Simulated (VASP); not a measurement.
# Cs in VASP: single point with PBE

Aim: the single point of Cs with PBE.

All numbers are computed with VASP 6.6.1; they aren't measurements. Logs are shortened: lines on timing, memory, paths and dates and some standing lists are left out, and cuts for length are marked.

**1. The cell of the first run**

The cell holds a sublattice, 1 atom: a = 5.473 Å, b = 5.473 Å, c = 5.473 Å, α = 90.00°, β = 90.00°, γ = 90.00°.

**2. Single point, PBE**

Contents of INCAR:

```
PREC     = Accurate       # precision mode
ENCUT    = 400            # plane-wave cutoff, eV
EDIFF    = 1E-6           # SCF threshold, eV
ISMEAR   = 0              # smearing method
SIGMA    = 0.1            # smearing width, eV
LREAL    = F              # projectors in reciprocal space
LASPH    = T              # aspherical terms in the spheres
NELM     = 120            # most SCF steps
ALGO     = Normal         # electronic algorithm
ISIF     = 2              # what is computed and relaxed
LWAVE    = F              # write WAVECAR
LCHARG   = F              # write CHGCAR
GGA      = PE             # functional
NBANDS   = 10             # bands
GGA_COMPAT= F
```

Contents of KPOINTS:

```
Automatic mesh
0
Gamma
  6 6 6
```

Contents of POSCAR:

```
Cs
1.0
    5.4725400000      0.0000000000      0.0000000000
    0.0000000000      5.4725400000      0.0000000000
    0.0000000000      0.0000000000      5.4725400000
Cs
1
Direct
    0.5000000000      0.5000000000      0.5000000000
```

Potentials or basis: VASP PAW PBE potentials, release 64 (Cs_sv).

The run is started by

```sh
$ cat potpaw_PBE.64/Cs_sv/POTCAR > POTCAR
$ mpirun -np 1 vasp_std > vasp.out
```

OUTCAR:

```text
PREC = Accurate
   ENCUT = 400
   EDIFF = 1E-6
   ISMEAR = 0
   LREAL = F
   LASPH = T
   NELM = 120
   ISIF = 2
   GGA = PE

 ion  position               nearest neighbor table
   1  0.500  0.500  0.500-

  LATTYP: Found a simple cubic cell.
 ALAT       =     5.4725400000

  Lattice vectors:

 A1 = (   5.4725400000,   0.0000000000,   0.0000000000)
 A2 = (   0.0000000000,   5.4725400000,   0.0000000000)
 A3 = (   0.0000000000,   0.0000000000,   5.4725400000)

Analysis of symmetry for initial positions (statically):
=====================================================================
 Subroutine PRICEL returns:
 Original cell was already a primitive cell.

 Routine SETGRP: Setting up the symmetry group for a
 simple cubic supercell.

 Subroutine GETGRP returns: Found 48 space group operations
 (whereof 48 operations were pure point group operations)
 out of a pool of 48 trial point group operations.

The static configuration has the point symmetry O_h .

Analysis of symmetry for dynamics (positions and initial velocities):
=====================================================================
 Subroutine PRICEL returns:
 Original cell was already a primitive cell.

 Routine SETGRP: Setting up the symmetry group for a
 simple cubic supercell.

 Subroutine GETGRP returns: Found 48 space group operations
 (whereof 48 operations were pure point group operations)
 out of a pool of 48 trial point group operations.

The dynamic configuration has the point symmetry O_h .

 Subroutine INISYM returns: Found 48 space group operations
 (whereof 48 operations are pure point group operations),
 and found     1 'primitive' translations

----------------------------------------------------------------------------------------

                                     Primitive cell

  volume of cell :     163.8954

  direct lattice vectors                    reciprocal lattice vectors
     5.472540000  0.000000000  0.000000000     0.182730505  0.000000000  0.000000000
     0.000000000  5.472540000  0.000000000     0.000000000  0.182730505  0.000000000
     0.000000000  0.000000000  5.472540000     0.000000000  0.000000000  0.182730505

  length of vectors
     5.472540000  5.472540000  5.472540000     0.182730505  0.182730505  0.182730505

  position of ions in fractional coordinates (direct lattice)
     0.500000000  0.500000000  0.500000000

  ion indices of the primitive-cell ions
   primitive index   ion index
                 1           1

----------------------------------------------------------------------------------------

 KPOINTS: Automatic mesh

Automatic generation of k-mesh.
 Grid dimensions read from file:
 generate k-points for:    6    6    6

 Generating k-lattice:

  Cartesian coordinates                     Fractional coordinates (reciprocal lattice)
     0.030455084  0.000000000  0.000000000     0.166666667  0.000000000  0.000000000
     0.000000000  0.030455084  0.000000000     0.000000000  0.166666667  0.000000000
     0.000000000  0.000000000  0.030455084     0.000000000  0.000000000  0.166666667

  Length of vectors
     0.030455084  0.030455084  0.030455084

  Shift w.r.t. Gamma in fractional coordinates (k-lattice)
     0.000000000  0.000000000  0.000000000

 Subroutine IBZKPT returns following result:
 ===========================================

 Found     20 irreducible k-points:

 Following reciprocal coordinates:
            Coordinates               Weight
  0.000000  0.000000  0.000000      1.000000
  0.166667  0.000000  0.000000      6.000000
  0.333333  0.000000  0.000000      6.000000
  0.500000  0.000000  0.000000      3.000000
  0.166667  0.166667  0.000000     12.000000
  0.333333  0.166667  0.000000     24.000000
[... 12 lines left out ...]
  0.500000  0.500000  0.333333      6.000000
  0.500000  0.500000  0.500000      1.000000
   k-points           NKPTS =     20   k-points in BZ     NKDIM =     20   number of bands    NBANDS=     10
   number of dos      NEDOS =    301   number of ions     NIONS =      1
   total plane-waves  NPLWV =  46656
   dimension x,y,z NGX =    36 NGY =   36 NGZ =   36
   dimension x,y,z NGXF=    72 NGYF=   72 NGZF=   72
   ions per type =               1
   NGX,Y,Z   is equivalent  to a cutoff of  10.94, 10.94, 10.94 a.u.
   NGXF,Y,Z  is equivalent  to a cutoff of  21.87, 21.87, 21.87 a.u.
 SYSTEM =  unknown system
   PREC   = accura    normal or accurate (medium, high low for compatibility)
   ISTART =      0    job   : 0-new  1-cont  2-samecut
   ICHARG =      2    charge: 1-file 2-atom 10-const
   ISPIN  =      1    spin polarized calculation?
   LNONCOLLINEAR =      F non collinear calculations
   LSORBIT =      F    spin-orbit coupling
   LASPH  =      T    aspherical Exc in radial PAW
   ENCUT  =  400.0 eV  29.40 Ry    5.42 a.u.   8.92  8.92  8.92*2*pi/ulx,y,z
   NELM   =    120;   NELMIN=  2; NELMDL= -5     # of ELM steps
   EDIFF  = 0.1E-05   stopping-criterion for ELM
   LREAL  =      F    real-space projection
   EDIFFG = 0.1E-04   stopping-criterion for IOM
   NSW    =      0    number of steps for IOM
   IBRION =     -1    ionic relax: 0-MD 1-quasi-New 2-CG
   NFREE  =      0    steps in history (QN), initial steepest desc. (CG)
   ISIF   =      2    stress and relaxation
   ISYM   =      2    0-nonsym 1-usesym 2-fastsym
   POTIM  = 0.5000    time-step for ionic-motion
   TEBEG  =    0.0;   TEEND  =   0.0 temperature during run
   PSTRESS=    0.0 pullay stress
   NELECT =       9.0000    total number of electrons
   NUPDOWN=      -1.0000    fix difference up-down
   EMIN   =  10.00;   EMAX   =-10.00  energy-range for DOS
   EFERMI =   0.00;   METHOD = LEGACY
   ISMEAR =     0;   SIGMA  =   0.10  broadening in eV -4-tet -1-fermi 0-gaus
   EFERMI_NEDOS =   21; number of points for ismear=-14 and -15
   IALGO  =     38    algorithm
   IMIX   =      4    mixing-type and parameters
     AMIX     =   0.40;   BMIX     =  1.00
     AMIX_MAG =   1.60;   BMIX_MAG =  1.00
  volume/ion in A,a.u.               =     163.90      1106.02
  Fermi-wavevector in a.u.,A,eV,Ry     =   0.622253  1.175887  5.268153  0.387198
  Thomas-Fermi vector in A             =   1.682044
   LORBIT       =      0    0 simple, 1 ext, 2 COOP (PROOUT), +10 PAW based schemes
   GGA     = PE    functional components
   LHFCALC =     F    Hartree Fock is set to
   AEXX    =    0.0000 exact exchange contribution
   IVDW    =     0    specifies the selected vdW correction
   LEPSILON=     F    determine dielectric tensor
   LRPA    =     F    only Hartree local field effects (RPA)
 non-spin polarized calculation
 Gauss-broadening in eV      SIGMA  =   0.10
  energy-cutoff  :      400.00
  volume of cell :      163.90
 maximum number of plane-waves:      3016
 NGX is ok and might be reduce to    36
   NGX = 17   NGY = 17   NGZ = 17

 number of electron       9.0000004 magnetization

 Free energy of the ion-electron system (eV)
  ---------------------------------------------------
  ext. energy  EPLUGINS =         0.00000000
  ---------------------------------------------------
  free energy    TOTEN  =        -0.72608790 eV

  energy without entropy =       -0.71706656  energy(sigma->0) =       -0.72157723

 E-fermi :  -0.2509     XC(G=0):  -4.5750

 val. band max:       -0.2754752371   @ k =   0.5000   0.1667   0.0000
 cond. band min:      -0.1967862509   @ k =   0.3333   0.3333   0.1667
 fundamental gap:      0.0786889862
 Fermi energy:        -0.2508799958

 k-point     1 :       0.0000    0.0000    0.0000
  band No.  band energies     occupation
      1     -24.4333      2.00000
      2     -11.1968      2.00000
      3     -11.1968      2.00000
      4     -11.1968      2.00000
      5      -1.6053      2.00000
      6       1.1254      0.00000
      7       1.1254      0.00000
      8       3.4070      0.00000
      9       3.4070      0.00000
     10       3.4070      0.00000

 k-point     2 :       0.1667    0.0000    0.0000
  band No.  band energies     occupation
      1     -24.4328      2.00000
      2     -11.2138      2.00000
      3     -11.1954      2.00000
      4     -11.1954      2.00000
      5      -1.4329      2.00000
      6       1.0854      0.00000
      7       1.1967      0.00000
      8       2.9380      0.00000
      9       2.9380      0.00000
     10       3.2881      0.00000

 k-point     3 :       0.3333    0.0000    0.0000
  band No.  band energies     occupation
      1     -24.4319      2.00000
      2     -11.2472      2.00000
      3     -11.1926      2.00000
      4     -11.1926      2.00000
      5      -0.9615      2.00000
      6       0.6453      0.00000
      7       1.3617      0.00000
      8       2.4989      0.00000
      9       2.4989      0.00000
     10       3.3082      0.00000

 k-point     4 :       0.5000    0.0000    0.0000
  band No.  band energies     occupation
      1     -24.4314      2.00000
      2     -11.2637      2.00000
      3     -11.1913      2.00000
      4     -11.1913      2.00000
      5      -0.4743      1.99842
      6       0.0906      0.00000
      7       1.4600      0.00000
      8       2.3417      0.00000
      9       2.3417      0.00000
     10       3.5222      0.00000
[... 170 lines left out ...]
 k-point    18 :       0.5000    0.3333    0.3333
  band No.  band energies     occupation
      1     -24.4287      2.00000
      2     -11.2526      2.00000
      3     -11.2355      2.00000
      4     -11.2347      2.00000
      5       0.5502      0.00000
      6       0.8392      0.00000
      7       1.1530      0.00000
      8       1.8997      0.00000
      9       2.1765      0.00000
     10       2.5797      0.00000

 k-point    19 :       0.5000    0.5000    0.3333
  band No.  band energies     occupation
      1     -24.4282      2.00000
      2     -11.2508      2.00000
      3     -11.2508      2.00000
      4     -11.2334      2.00000
      5       0.7108      0.00000
      6       1.0095      0.00000
      7       1.0095      0.00000
      8       1.8153      0.00000
      9       2.6534      0.00000
     10       2.6534      0.00000

 k-point    20 :       0.5000    0.5000    0.5000
  band No.  band energies     occupation
      1     -24.4277      2.00000
      2     -11.2490      2.00000
      3     -11.2490      2.00000
      4     -11.2490      2.00000
      5       0.9200      0.00000
      6       0.9200      0.00000
      7       0.9200      0.00000
      8       2.5300      0.00000
      9       2.6777      0.00000
     10       2.6777      0.00000

------------------------ aborting loop because EDIFF is reached ----------------------------------------

  FORCE on cell =-STRESS in cart. coord.  units (eV):
  Direction    XX          YY          ZZ          XY          YZ          ZX
  --------------------------------------------------------------------------------------
  -------------------------------------------------------------------------------------
  Total       -0.2502014     -0.2502014     -0.2502014      0.0000000     -0.0000000      0.0000000
  in kB       -2.4458705     -2.4458705     -2.4458705      0.0000000     -0.0000000      0.0000000
  external PRESSURE =      -2.4458705 kB  Pullay stress =       0.0000000 kB

 VOLUME and BASIS-vectors are now :
 -----------------------------------------------------------------------------
  energy-cutoff  :      400.00
  volume of cell :      163.90
      direct lattice vectors                 reciprocal lattice vectors
     5.472540000  0.000000000  0.000000000     0.182730505  0.000000000  0.000000000
     0.000000000  5.472540000  0.000000000     0.000000000  0.182730505  0.000000000
     0.000000000  0.000000000  5.472540000     0.000000000  0.000000000  0.182730505

 POSITION                                       TOTAL-FORCE (eV/Angst)
 -----------------------------------------------------------------------------------
      2.73627      2.73627      2.73627         0.000000      0.000000      0.000000
 -----------------------------------------------------------------------------------
    total drift:                                0.000000      0.000000      0.000000

  FREE ENERGIE OF THE ION-ELECTRON SYSTEM (eV)
  ---------------------------------------------------
  free  energy   TOTEN  =        -0.7260878951 eV

  energy  without entropy=       -0.7170665567  energy(sigma->0) =       -0.72157723
```

It took 27 s on 1 thread of Intel Xeon 8259CL, shared host; peak memory 0.2 GiB.

Results:

```yaml
Free_energy: -0.7261 eV
Pressure: -0.2 GPa
```

Caveat: spin-orbit coupling is left out, which moves the levels of the heavy elements.
